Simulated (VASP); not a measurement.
Wanted: the native input for a VASP 6.6.1 run.

| Quantity | Value |
| --- | --- |
| Task | single point |
| Functional | PBE |
| Potentials or basis | VASP PAW PBE potentials, release 64 (La, Si, S) |
| Cutoff | 500 eV |
| k mesh | 3 × 3 × 4 |
| Occupations | gaussian, width 0.2 eV |
| Spin | no spin polarisation |
| Dipole correction | no |
| Further INCAR settings | ALGO = Normal; EDIFF = 1e-06; NBANDS = 30 |

The structure of LaSi3S3 lies in POSCAR:

```
LaSi3S3
1.0
    2.8228376635     -5.0724382020      0.0000000000
    2.8228376635      5.0724382020      0.0000000000
    0.0000000000      0.0000000000      5.6584119232
La Si S
1 3 3
Direct
    0.5000000000      0.5000000000      0.0000000000
    0.0000000000      0.5000000000      0.5000000000
    0.5000000000      0.0000000000      0.5000000000
    0.5000000000      0.5000000000      0.5000000000
    0.2271364050      0.7728635950      0.0000000000
    0.7728635950      0.2271364050      0.0000000000
    0.0000000000      0.0000000000      0.0000000000
```

The cell was generated, and may not be a known phase.

The input as run:

INCAR

```
  PREC = Accurate
  ENCUT = 500
  EDIFF = 1E-6
  ISMEAR = 0
  SIGMA = 0.2
  LREAL = False
  LASPH = True
  NELM = 200
  ALGO = Normal
  ISIF = 2
  LWAVE = False
  LCHARG = False
  GGA = PE
  NBANDS = 30
  GGA_COMPAT = False
  LMAXMIX = 6
```

KPOINTS

```
regular mesh
0
Gamma
  3 3 4
```

Potentials or basis: VASP PAW PBE potentials, release 64 (La, Si, S).

The run is started by

```console
$ cat potpaw_PBE.64/La/POTCAR potpaw_PBE.64/Si/POTCAR potpaw_PBE.64/S/POTCAR > POTCAR
$ mpirun -np 1 vasp_std > vasp.out
```

It gave:

The pressure is -0.1 GPa and the band gap on the k mesh is zero (an odd number of electrons rules out a gap without spin polarisation).

Caveat: the k points lie up to 0.42 Å⁻¹ apart, too coarse for converged energies and pressures of a metal; spin-orbit coupling is left out, which moves the levels of the heavy elements; an odd number of electrons without spin polarisation forces a metal; a magnetic or distorted state may lie lower.

Wall time 72 s on 1 thread of Intel(R) Xeon(R) Processor (Emerald Rapids), with other jobs on the host, peak memory 0.28 GiB.
